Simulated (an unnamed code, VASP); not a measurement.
# CuO in VASP and in the unnamed code

The input INCAR:

```
SYSTEM = CuO
PREC = Accurate
ENCUT = 520
EDIFF = 1E-7
ISMEAR = 0
SIGMA = 0.05
LREAL = .False.
LASPH = .True.
NELM = 150
ALGO = Normal
ISIF = 2
LWAVE = .False.
LCHARG = .True.
ISPIN = 2
MAGMOM = 0.64 0.64 0.64 0.64 0.32 0.32 0.32 0.32
LORBIT = 11
LMAXMIX = 4
LDAU = .True.
LDAUTYPE = 2
LDAUL = 2 -1
LDAUU = 7 0
LDAUJ = 0 0
LDAUPRINT = 1
GGA = PS
LELF = .True.
LVHAR = .True.
NBANDS = 48
```

KPOINTS

```
Automatic mesh
0
Gamma
  7 7 4
  0 0 0
```

The input POSCAR:

```
CuO
1.0
    4.6836992400      0.0000000000      0.0000000000
    4.6836992400      3.4225994400      0.0000000000
   -0.8500298600      0.0000000000      5.0578691900
Cu O
4 4
Direct
    0.0000000000      0.2500000000      0.0000000000
    0.5000000000      0.7500000000      0.5000000000
    0.0000000000      0.7500000000      0.0000000000
    0.5000000000      0.2500000000      0.5000000000
    0.5816000000      0.9184000000      0.2500000000
    0.4184000000      0.0816000000      0.7500000000
    0.5816000000      0.4184000000      0.2500000000
    0.4184000000      0.5816000000      0.7500000000
```

Input for the unnamed code:

```yaml
crystal:
  lattice:
    - [4.68369924, 0.0, 0.0]
    - [4.68369924, 3.42259944, 0.0]
    - [-0.85002986, 0.0, 5.05786919]
  atoms:
    - { symbol: Cu, position: [0.0, 0.25, 0.0], spin: 0.5 }
    - { symbol: Cu, position: [0.5, 0.75, 0.5], spin: 0.5 }
    - { symbol: O, position: [0.5816, 0.9184, 0.25] }
    - { symbol: O, position: [0.4184, 0.0816, 0.75] }
    - { symbol: Cu, position: [0.0, 0.75, 0.0], spin: 0.5 }
    - { symbol: Cu, position: [0.5, 0.25, 0.5], spin: 0.5 }
    - { symbol: O, position: [0.5816, 0.4184, 0.25] }
    - { symbol: O, position: [0.4184, 0.5816, 0.75] }
basis:
  ecutwfc: 420
  ecutrho_ratio: 4
kpoints:
  mp_grid: { grid: [7, 7, 4] }
hamiltonian:
  xc: pbesol
  hubbard:
    sites:
      - { site: 0, l: d, u_eff: 7.0 }
      - { site: 1, l: d, u_eff: 7.0 }
      - { site: 4, l: d, u_eff: 7.0 }
      - { site: 5, l: d, u_eff: 7.0 }
scf:
  occupations: { method: gaussian, width: 0.05 }
  lower_state_search: "off"
  max_iter: 150
output:
  forces: true
  stress: true
  eigenvalues: true
  populations: true
  hubbard:
    sites:
      - { site: 0, l: d }
      - { site: 1, l: d }
      - { site: 4, l: d }
      - { site: 5, l: d }
magnetization:
  spin_polarized: true
  initial_magnetization: 2.0
  spin_locking: { lock_magnetization: soft, n_iters: 6 }
```

Alike in both runs: task single point; functional PBEsol; k mesh 7 × 7 × 4; occupations gaussian, width 0.05 eV; collinear spin; Hubbard terms Cu d U = 7.0 eV.

|  | VASP | unnamed code |
| --- | --- | --- |
| version | VASP 6.6.1 | unnamed code |
| potentials or method | VASP PAW PBE potentials, release 64 (Cu, O) | scalar-relativistic, plane waves, PAW |
| plane-wave cutoff (eV) | 520 | 420 |
| valence electrons in the cell | 68 | 100 |

```csv
,VASP,unnamed code,unnamed code less VASP
gap on the k mesh at the Fermi level (eV),0.89,0.03,-0.860
least direct gap on the mesh (eV),0.95,0.11,-0.844
pressure (GPa),-6.0,1.0,+6.96
rms of the force components (eV/Å),0.038,0.029,-0.0086
net moment per atom (μB),0.50,0.50,-0.001
size of the moment on the site where the two differ most (μB),0.71,0.64,-0.070
```

VASP's potentials were made for PBE, not for PBEsol. Site moments also hang on the region over which each program counts them. The programs project onto different local orbitals, so the same U acts differently, and such runs can settle in different states. VASP's potentials hold 68 valence electrons a cell and the unnamed code's 100, so a difference there can come from the potentials and not from the codes. The unnamed code's warnings: stress scf threshold loose.

Cost of the runs:

- unnamed code: 20 s of wall time on 4 threads of an Arm Neoverse V2, started by `dft run input.yaml --threads 4 --pin off --max-ram 6144MiB --backend cpu --events-out ev --progress --plain --runs-dir out`.

Each run was timed once on a host shared with other jobs, which can slow it. A run may also have computed things that aren't shown. The unnamed code was a development build. These times show the scale of the cost.
